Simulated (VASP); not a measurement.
Write the native input for VASP 6.6.1 that does the following.

```
Task                   : single point
Functional             : PBEsol
Potentials or basis    : VASP PAW PBE potentials, release 64 (Te, Pt)
Cutoff                 : 520 eV
k mesh                 : 12 × 12 × 12
Occupations            : gaussian, width 0.1 eV
Spin                   : no spin polarisation
Dipole correction      : no
Further INCAR settings : ALGO = Normal; EDIFF = 1e-06; NBANDS = 24
```

The structure of TePt lies in POSCAR:

```
TePt
1.0
    1.9711420315      1.1380393825      6.4831216010
   -1.9711420315      1.1380393825      6.4831216010
    0.0000000000     -2.2760787650      6.4831216010
Te Pt
2 2
Direct
    0.6003761629      0.6003761629      0.6003761629
    0.3996238371      0.3996238371      0.3996238371
    0.8703633578      0.8703633578      0.8703633578
    0.1296366422      0.1296366422      0.1296366422
```

One way to write it, as run:

INCAR

```
  ALGO = Normal
  EDIFF = 1E-6
  ENCUT = 520
  GGA = PS
  ISIF = 2
  ISMEAR = 0
  LASPH = True
  LCHARG = False
  LREAL = False
  LWAVE = False
  NBANDS = 24
  NELM = 80
  PREC = Accurate
  SIGMA = 0.1
```

KPOINTS

```
k-points
0
Gamma
  12 12 12
```

Potentials or basis: VASP PAW PBE potentials, release 64 (Te, Pt).

The run is started by

```bash
$ cat potpaw_PBE.64/Te/POTCAR potpaw_PBE.64/Pt/POTCAR > POTCAR
$ mpirun -np 1 vasp_std > vasp.out
```

It gave:

| Quantity | Value |
| --- | --- |
| Pressure | 2.1 GPa |
| Largest force | 0.013 eV/Å |
| Band gap on the k mesh | zero (bands 16 and 17 overlap by 2.70 eV) |

Caveat: the PAW data sets were made with another functional, which shifts forces and pressure a little; spin-orbit coupling is left out, which moves the levels of the heavy elements.

Run time: 34 min on 1 thread of Intel Xeon 8259CL, on a shared host, peak memory 0.65 GiB.
